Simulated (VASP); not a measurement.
Crystal: CsSnBr3.

```xyz
5
Lattice="5.8390 0.0000 0.0000 0.0000 5.8390 0.0000 0.0000 0.0000 5.8390" Properties=species:S:1:pos:R:3 pbc="T T T"
Cs    0.0000    0.0000    0.0000
Sn    2.9195    2.9195    2.9195
Br    2.9195    0.0000    2.9195
Br    2.9195    2.9195    0.0000
Br    0.0000    2.9195    2.9195
```

Base run:

- Program: VASP 6.6.1
- Functional: RPBE
- Potentials or basis: VASP PAW PBE potentials, release 64 (Cs_sv, Sn_d, Br)
- Cutoff: 500 eV
- k mesh: 3 × 3 × 3
- Occupations: gaussian, width 0.01 eV
- Spin: no spin polarisation

Its results: band gap on the k mesh 3.29 eV; pressure 1.5 GPa.

Q: After a change of settings the same cell gave: band gap on the k mesh 3.49 eV; pressure -0.5 GPa. Which change was it?
A. functional from RPBE to revPBE
B. functional from RPBE to BLYP
C. functional from RPBE to PBEsol
D. functional from RPBE to r2SCAN; cutoff from 500 eV to 550 eV

A: D.

Caveats: the PAW data sets were made with another functional, which shifts forces and pressure a little; spin-orbit coupling is left out, which moves the levels of the heavy elements; an odd mesh through Γ misses points on the zone boundary, where band edges can lie.

Wall-clock times with 5 atoms in the input: revPBE single point, 21 s; PBEsol single point, 23 s; RPBE single point, 23 s; BLYP single point, 46 s; r2SCAN single point, 74 s. They ran on one MPI rank of Intel Xeon Platinum 8488C (Sapphire Rapids). Launch command: `mpirun -np 1 vasp_std > vasp.out`. This isn't a like-for-like benchmark. The hosts were shared with other jobs.
